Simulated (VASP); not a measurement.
# KCl (P6_3/mmc) in VASP: notebook

KCl is run at these levels: HSE06, PBE-based global hybrid with 15 % exact exchange; tasks: single point.

Everything below comes from runs of VASP 6.6.1. Logs are shortened: lines on timing, memory, paths and dates and some standing lists are left out, and cuts for length are marked.

## Step 1: The cell of the first run

It takes space group P6_3/mmc (No. 194, hexagonal). Conventional cell: a = 4.340 Å, b = 4.340 Å, c = 7.636 Å, α = 90.00°, β = 90.00°, γ = 120.00°. K (site symmetry -3m) has 6 Cl at 3.15 Å and 2 K at 3.82 Å within 4.1 Å. Within 4.1 Å of Cl (site symmetry -6m2) lie 6 K at 3.15 Å.

## Step 2: Single point, HSE06

POSCAR reads:

```
KCl
1.0
    4.3400788661      0.0000000000      0.0000000000
   -2.1700394331      3.7586185525      0.0000000000
    0.0000000000      0.0000000000      7.6359739997
K Cl
2 2
Direct
    0.0000000000      0.0000000000      0.0000000000
    0.0000000000      0.0000000000      0.5000000000
    0.3333333333      0.6666666667      0.2500000000
    0.6666666667      0.3333333333      0.7500000000
```

INCAR.step1 reads:

```
SYSTEM = KCl
PREC = Accurate ; ENCUT = 520
EDIFF = 1E-5 ; ISMEAR = 0
SIGMA = 0.01 ; LREAL = .FALSE.
LASPH = .TRUE. ; NELM = 80
ALGO = Normal ; ISIF = 2
LWAVE = .TRUE. ; NBANDS = 24
GGA = PE ; KPAR = 2
```

INCAR.step2 reads:

```
SYSTEM = KCl
PREC = Accurate ; ENCUT = 520
EDIFF = 1E-7 ; ISMEAR = 0
SIGMA = 0.01 ; LREAL = .FALSE.
LASPH = .TRUE. ; NELM = 80
ALGO = Normal ; ISIF = 2
LWAVE = .FALSE. ; LCHARG = .TRUE.
GGA = PE ; LHFCALC = .TRUE.
HFSCREEN = 0.2079 ; PRECFOCK = Normal
LVHAR = .TRUE. ; NBANDS = 24
ISTART = 1 ; KPAR = 2
```

KPOINTS reads:

```
Automatic mesh
0
G
  6 6 2
  0 0 0
```

Potentials or basis: VASP PAW PBE potentials, release 64 (K_sv, Cl).

The run is started by

```console
$ cat potpaw_PBE.64/K_sv/POTCAR potpaw_PBE.64/Cl/POTCAR > POTCAR
$ cp INCAR.step1 INCAR
$ mpirun -np 2 vasp_std > vasp.out
$ cp INCAR.step2 INCAR
$ mpirun -np 2 vasp_std > vasp.out
```

OUTCAR:

```text
SYSTEM = KCl
   PREC = Accurate
   ENCUT = 520
   EDIFF = 1E-7
   ISMEAR = 0
   LREAL = .FALSE.
   LASPH = .TRUE.
   NELM = 80
   ISIF = 2
   GGA = PE
   LHFCALC = .TRUE.
   HFSCREEN = 0.2079
   PRECFOCK = Normal
   ISTART = 1

 ion  position               nearest neighbor table
   1  0.000  0.000  0.000-   3 3.15   4 3.15   4 3.15   3 3.15   4 3.15   3 3.15
   2  0.000  0.000  0.500-   3 3.15   4 3.15   4 3.15   3 3.15   4 3.15   3 3.15
   3  0.333  0.667  0.250-   1 3.15   2 3.15   1 3.15   2 3.15   1 3.15   2 3.15
   4  0.667  0.333  0.750-   1 3.15   2 3.15   1 3.15   2 3.15   1 3.15   2 3.15

  LATTYP: Found a hexagonal cell.
 ALAT       =     4.3400788661
 C/A-ratio  =     1.7594090419

  Lattice vectors:

 A1 = (   4.3400788661,   0.0000000000,   0.0000000000)
 A2 = (  -2.1700394331,   3.7586185525,   0.0000000000)
 A3 = (   0.0000000000,   0.0000000000,   7.6359739997)

Analysis of symmetry for initial positions (statically):
=====================================================================
 Subroutine PRICEL returns:
 Original cell was already a primitive cell.

 Routine SETGRP: Setting up the symmetry group for a
 hexagonal supercell.

 Subroutine GETGRP returns: Found 24 space group operations
 (whereof 12 operations were pure point group operations)
 out of a pool of 24 trial point group operations.

The static configuration has the point symmetry D_3d.
 The point group associated with its full space group is D_6h.

Analysis of symmetry for dynamics (positions and initial velocities):
=====================================================================
 Subroutine PRICEL returns:
 Original cell was already a primitive cell.

 Routine SETGRP: Setting up the symmetry group for a
 hexagonal supercell.

 Subroutine GETGRP returns: Found 24 space group operations
 (whereof 12 operations were pure point group operations)
 out of a pool of 24 trial point group operations.

The dynamic configuration has the point symmetry D_3d.
 The point group associated with its full space group is D_6h.

 Subroutine INISYM returns: Found 24 space group operations
 (whereof 12 operations are pure point group operations),
 and found     1 'primitive' translations

----------------------------------------------------------------------------------------

                                     Primitive cell

  volume of cell :     124.5634

  direct lattice vectors                    reciprocal lattice vectors
     4.340078866  0.000000000  0.000000000     0.230410560  0.133027599  0.000000000
    -2.170039433  3.758618553  0.000000000     0.000000000  0.266055197  0.000000000
     0.000000000  0.000000000  7.635974000     0.000000000  0.000000000  0.130959063

  length of vectors
     4.340078866  4.340078866  7.635974000     0.266055197  0.266055197  0.130959063

  position of ions in fractional coordinates (direct lattice)
     0.000000000  0.000000000  0.000000000
     0.000000000  0.000000000  0.500000000
     0.333333333  0.666666667  0.250000000
     0.666666667  0.333333333  0.750000000

  ion indices of the primitive-cell ions
   primitive index   ion index
                 1           1
                 2           2
                 3           3
                 4           4

----------------------------------------------------------------------------------------

 KPOINTS: Automatic mesh

Automatic generation of k-mesh.
 Grid dimensions read from file:
 generate k-points for:    6    6    2

 Generating k-lattice:

  Cartesian coordinates                     Fractional coordinates (reciprocal lattice)
     0.038401760  0.022171266  0.000000000     0.166666667 -0.000000000  0.000000000
     0.000000000  0.044342533  0.000000000     0.000000000  0.166666667  0.000000000
     0.000000000  0.000000000  0.065479531     0.000000000  0.000000000  0.500000000

  Length of vectors
     0.044342533  0.044342533  0.065479531

  Shift w.r.t. Gamma in fractional coordinates (k-lattice)
     0.000000000  0.000000000  0.000000000

 Subroutine IBZKPT returns following result:
 ===========================================

 Found     14 irreducible k-points:

 Following reciprocal coordinates:
            Coordinates               Weight
  0.000000  0.000000  0.000000      1.000000
  0.166667  0.000000  0.000000      6.000000
  0.333333  0.000000  0.000000      6.000000
  0.500000  0.000000  0.000000      3.000000
  0.166667  0.166667  0.000000      6.000000
  0.333333  0.166667  0.000000     12.000000
  0.333333  0.333333  0.000000      2.000000
  0.000000  0.000000  0.500000      1.000000
  0.166667  0.000000  0.500000      6.000000
  0.333333  0.000000  0.500000      6.000000
  0.500000  0.000000  0.500000      3.000000
  0.166667  0.166667  0.500000      6.000000
  0.333333  0.166667  0.500000     12.000000
  0.333333  0.333333  0.500000      2.000000
   k-points           NKPTS =     14   k-points in BZ     NKDIM =     72   number of bands    NBANDS=     24
   number of dos      NEDOS =    301   number of ions     NIONS =      4
   total plane-waves  NPLWV =  61440
   dimension x,y,z NGX =    32 NGY =   32 NGZ =   60
   dimension x,y,z NGXF=    64 NGYF=   64 NGZF=  120
   ions per type =               2   2
   NGX,Y,Z   is equivalent  to a cutoff of  12.26, 12.26, 13.06 a.u.
   NGXF,Y,Z  is equivalent  to a cutoff of  24.52, 24.52, 26.13 a.u.
 SYSTEM =  KCl
   PREC   = accura    normal or accurate (medium, high low for compatibility)
   ISTART =      1    job   : 0-new  1-cont  2-samecut
   ICHARG =      0    charge: 1-file 2-atom 10-const
   ISPIN  =      1    spin polarized calculation?
   LNONCOLLINEAR =      F non collinear calculations
   LSORBIT =      F    spin-orbit coupling
   LASPH  =      T    aspherical Exc in radial PAW
   ENCUT  =  520.0 eV  38.22 Ry    6.18 a.u.   8.07  8.07 14.20*2*pi/ulx,y,z
   NELM   =     80;   NELMIN=  2; NELMDL=  0     # of ELM steps
   EDIFF  = 0.1E-06   stopping-criterion for ELM
   LREAL  =      F    real-space projection
   EDIFFG = 0.1E-05   stopping-criterion for IOM
   NSW    =      0    number of steps for IOM
   IBRION =     -1    ionic relax: 0-MD 1-quasi-New 2-CG
   NFREE  =      0    steps in history (QN), initial steepest desc. (CG)
   ISIF   =      2    stress and relaxation
   ISYM   =      3    0-nonsym 1-usesym 2-fastsym
   POTIM  = 0.5000    time-step for ionic-motion
   TEBEG  =    0.0;   TEEND  =   0.0 temperature during run
   PSTRESS=    0.0 pullay stress
   NELECT =      32.0000    total number of electrons
   NUPDOWN=      -1.0000    fix difference up-down
   EMIN   =  10.00;   EMAX   =-10.00  energy-range for DOS
   EFERMI =   0.00;   METHOD = LEGACY
   ISMEAR =     0;   SIGMA  =   0.01  broadening in eV -4-tet -1-fermi 0-gaus
   EFERMI_NEDOS =   21; number of points for ismear=-14 and -15
   IALGO  =     38    algorithm
   IMIX   =      1    mixing-type and parameters
     AMIX     =   0.40;   BMIX     =  1.00
     AMIX_MAG =   1.60;   BMIX_MAG =  1.00
  volume/ion in A,a.u.               =      31.14       210.15
  Fermi-wavevector in a.u.,A,eV,Ry     =   1.040706  1.966649 14.736048  1.083069
  Thomas-Fermi vector in A             =   2.175294
   LORBIT       =      0    0 simple, 1 ext, 2 COOP (PROOUT), +10 PAW based schemes
   GGA     = PE    functional components
   LHFCALC =     T    Hartree Fock is set to
   PRECFOCK=normal    Normal, Fast or Accurate (Low or Medium for compatibility)
   ENCUT4O =  -1.0   cutoff for four orbital integrals eV
   NKREDX  =     1    reduce k-point grid by
   NKREDY  =     1    reduce k-point grid by
   NKREDZ  =     1    reduce k-point grid by
   AEXX    =    0.2500 exact exchange contribution
   HFSCREEN=    0.2079 screening length (either q_TF or 0.3 A-1)
   HFSCREENC=   0.2079 screening length for correlation (either q_TF or 0.3 A-1)
   ENCUTFOCK=  -1.0 apply spherical cutoff to Coloumb kernel
   IVDW    =     0    specifies the selected vdW correction
   LEPSILON=     F    determine dielectric tensor
   LRPA    =     F    only Hartree local field effects (RPA)
 non-spin polarized calculation
 Gauss-broadening in eV      SIGMA  =   0.01
  energy-cutoff  :      520.00
  volume of cell :      124.56
 maximum number of plane-waves:      3370
  NGX = 28; NGY = 28; NGZ = 48

 number of electron      31.9999999 magnetization

 Free energy of the ion-electron system (eV)
  ---------------------------------------------------
  ext. energy  EPLUGINS =         0.00000000
  ---------------------------------------------------
  free energy    TOTEN  =       -15.61443183 eV

  energy without entropy =      -15.61443183  energy(sigma->0) =      -15.61443183

 E-fermi :  -2.6139     XC(G=0):  -6.3071

 val. band max:       -2.7546154444   @ k =   0.0000   0.0000   0.0000
 cond. band min:       3.6777686211   @ k =   0.0000   0.0000   0.0000
 fundamental gap:      6.4323840656
 Fermi energy:        -2.6138697985

 k-point     1 :       0.0000    0.0000    0.0000
  band No.  band energies     occupation
      1     -32.1931      2.00000
      2     -32.1711      2.00000
      3     -16.2956      2.00000
      4     -16.0761      2.00000
      5     -14.3010      2.00000
      6     -14.3010      2.00000
[... 16 lines left out ...]
     23       7.6761      0.00000
     24       7.6761      0.00000

 k-point     2 :       0.1667    0.0000    0.0000
  band No.  band energies     occupation
      1     -32.1905      2.00000
      2     -32.1690      2.00000
      3     -16.2316      2.00000
      4     -16.1078      2.00000
      5     -14.3109      2.00000
      6     -14.2994      2.00000
[... 16 lines left out ...]
     23       7.9397      0.00000
     24       7.9930      0.00000

 k-point     3 :       0.3333    0.0000    0.0000
  band No.  band energies     occupation
      1     -32.1855      2.00000
      2     -32.1648      2.00000
      3     -16.1983      2.00000
      4     -16.0510      2.00000
      5     -14.3886      2.00000
      6     -14.3703      2.00000
[... 16 lines left out ...]
     23       8.8529      0.00000
     24       8.9223      0.00000
[... 244 lines left out ...]
 k-point    13 :       0.3333    0.1667    0.5000
  band No.  band energies     occupation
      1     -32.1728      2.00000
      2     -32.1728      2.00000
      3     -16.1022      2.00000
      4     -16.1022      2.00000
      5     -14.3713      2.00000
      6     -14.3713      2.00000
[... 16 lines left out ...]
     23       9.2077      0.00000
     24       9.2077      0.00000

 k-point    14 :       0.3333    0.3333    0.5000
  band No.  band energies     occupation
      1     -32.1716      2.00000
      2     -32.1716      2.00000
      3     -16.0895      2.00000
      4     -16.0895      2.00000
      5     -14.3895      2.00000
      6     -14.3895      2.00000
[... 16 lines left out ...]
     23       8.9000      0.00000
     24       8.9001      0.00000

------------------------ aborting loop because EDIFF is reached ----------------------------------------

  FORCE on cell =-STRESS in cart. coord.  units (eV):
  Direction    XX          YY          ZZ          XY          YZ          ZX
  --------------------------------------------------------------------------------------
  -------------------------------------------------------------------------------------
  Total        0.3999644      0.3999644      0.4082259     -0.0000000      0.0000000      0.0000000
  in kB        5.1444813      5.1444813      5.2507431     -0.0000000      0.0000000      0.0000000
  external PRESSURE =       5.1799019 kB  Pullay stress =       0.0000000 kB

 VOLUME and BASIS-vectors are now :
 -----------------------------------------------------------------------------
  energy-cutoff  :      520.00
  volume of cell :      124.56
      direct lattice vectors                 reciprocal lattice vectors
     4.340078866  0.000000000  0.000000000     0.230410560  0.133027599  0.000000000
    -2.170039433  3.758618553  0.000000000     0.000000000  0.266055197  0.000000000
     0.000000000  0.000000000  7.635974000     0.000000000  0.000000000  0.130959063

 POSITION                                       TOTAL-FORCE (eV/Angst)
 -----------------------------------------------------------------------------------
      0.00000      0.00000      0.00000        -0.000000      0.000000      0.000000
      0.00000      0.00000      3.81799        -0.000000      0.000000      0.000000
     -0.00000      2.50575      1.90899         0.000000     -0.000000     -0.000000
      2.17004      1.25287      5.72698         0.000000      0.000000     -0.000000
 -----------------------------------------------------------------------------------
    total drift:                                0.000000     -0.000000     -0.000001

  FREE ENERGIE OF THE ION-ELECTRON SYSTEM (eV)
  ---------------------------------------------------
  free  energy   TOTEN  =       -15.6144318326 eV

  energy  without entropy=      -15.6144318326  energy(sigma->0) =      -15.61443183
```

Wall time 51 min (2 MPI ranks of Intel Xeon Platinum 8259CL at 2.50GHz (Skylake/Cascade Lake), shared host); peak memory 0.4 GiB.

Results:

```yaml
Free_energy: -15.6144 eV
Pressure: 0.5 GPa
Band_gap_on_the_k_mesh: 6.43 eV
```

Caveat: the PAW data sets were made with another functional, which shifts forces and pressure a little.

## Step 3: Single point, PBE-based global hybrid with 15 % exact exchange

POSCAR is that of step 2.

INCAR.step1 reads:

```
PREC = Accurate
ENCUT = 520
EDIFF = 1E-5
ISMEAR = 0
SIGMA = 0.01
LREAL = False
LASPH = True
NELM = 100
ALGO = Normal
ISIF = 2
LWAVE = True
GGA = PE
NBANDS = 24
KPAR = 2
```

INCAR.step2 reads:

```
PREC = Accurate
ENCUT = 520
EDIFF = 1E-6
ISMEAR = 0
SIGMA = 0.01
LREAL = False
LASPH = True
NELM = 100
ALGO = Normal
ISIF = 2
LWAVE = False
LCHARG = True
GGA = PE
LHFCALC = True
AEXX = 0.15
PRECFOCK = Normal
LVHAR = True
ISTART = 1
NBANDS = 24
KPAR = 2
```

KPOINTS reads:

```
Automatic mesh
0
Gamma
  6 6 2
```

Potentials or basis: VASP PAW PBE potentials, release 64 (K_sv, Cl).

The run is started by

```console
$ cat potpaw_PBE.64/K_sv/POTCAR potpaw_PBE.64/Cl/POTCAR > POTCAR
$ cp INCAR.step1 INCAR
$ mpirun -np 2 vasp_std > vasp.out
$ cp INCAR.step2 INCAR
$ mpirun -np 2 vasp_std > vasp.out
```

Run time: 44 min. Hardware: 2 MPI ranks of Intel Xeon Platinum 8259CL at 2.50GHz (Skylake/Cascade Lake), shared host; peak memory 0.3 GiB.

The run converged. Its results:

```
Free energy            : -15.3757 eV
Pressure               : 0.6 GPa
Band gap on the k mesh : 6.35 eV
```

Levels at points of the mesh, in eV from the valence-band top:
```
           k point  band 12  band 13  band 14  band 15  band 16  band 17  band 18  band 19  band 20  band 21
(0.00, 0.00, 0.00)    -0.28    -0.28    -0.16     0.00     0.00     6.35     8.70     8.80     9.95    10.05
(0.50, 0.00, 0.00)    -0.67    -0.56    -0.46    -0.36    -0.23     8.06     9.05     9.11     9.80    10.99
(0.00, 0.00, 0.50)    -0.71    -0.14    -0.14    -0.14    -0.14     7.57     7.57     9.32     9.32    10.56
(0.50, 0.00, 0.50)    -0.95    -0.44    -0.44    -0.29    -0.29     8.71     8.71     9.16     9.16    11.08
```

Caveat: the PAW data sets were made with another functional, which shifts forces and pressure a little.
